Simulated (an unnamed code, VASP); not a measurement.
**Two plane-wave programs on Si2MoN4**

```xyz
7
Lattice="2.8739 0.0000 0.0000 -1.4369 2.4888 0.0000 0.0000 0.0000 37.8000" Properties=species:S:1:pos:R:3 pbc="T T T"
N     0.0000    1.6592    7.0465
N     1.4369    0.8296    9.2709
N     1.4369    0.8296   11.7291
N     0.0000    1.6592   13.9535
Si    1.4369    0.8296    7.5415
Si    1.4369    0.8296   13.4585
Mo    0.0000    0.0000   10.5000
```

Alike in both runs: functional LDA; k mesh 18 × 18 × 1; occupations gaussian, width 0.03 eV; no spin polarisation.

The unnamed code relaxed the structure, and its values are those at the end. VASP's run is a single point on that final structure, the one shown.

|  | VASP | unnamed code |
| --- | --- | --- |
| version | VASP 6.6.1 | unnamed code |
| potentials or method | VASP PAW LDA potentials, release 64 (N, Si, Mo_sv) | scalar-relativistic, plane waves, PAW |
| plane-wave cutoff (eV) | 520 | 420 |
| valence electrons in the cell | 42 | 42 |

The unnamed code gave:

| Property | Result |
| --- | --- |
| gap on the k mesh at the Fermi level (eV) | 1.76 |
| least direct gap on the mesh (eV) | 2.15 |
| rms of the force components (eV/Å) | 0.000 |

Task: Which values does VASP return?

Result: gap on the k mesh at the Fermi level (eV): 1.76; least direct gap on the mesh (eV): 2.15; rms of the force components (eV/Å): 0.017.

The unnamed code warns that its potentials were made for another functional, while VASP's fit it. LDA's correlation is that of Perdew and Zunger in VASP and of Perdew and Wang (1992) in the unnamed code. The unnamed code's warnings: slab cell height set, structure snapped to symmetry, xc potential rough in thin density.

Time and hardware:

|  | unnamed code | VASP |
| --- | --- | --- |
| wall time | 98 s | not given |
| run on | 4 threads | 1 core |
| processor | AMD EPYC 7R43 (Zen 3) | virtual AMD Turin |
| launch command | `dft run input.yaml --threads 4 --pin off --max-ram 10240MiB --backend cpu --events-out ev --progress --plain --runs-dir out` | `mpirun -np 1 vasp_std > vasp.out` |

Each run was timed once on a host shared with other jobs, which can slow it. The unnamed code's time covers its whole relaxation, of 9 steps. The unnamed code was a development build.
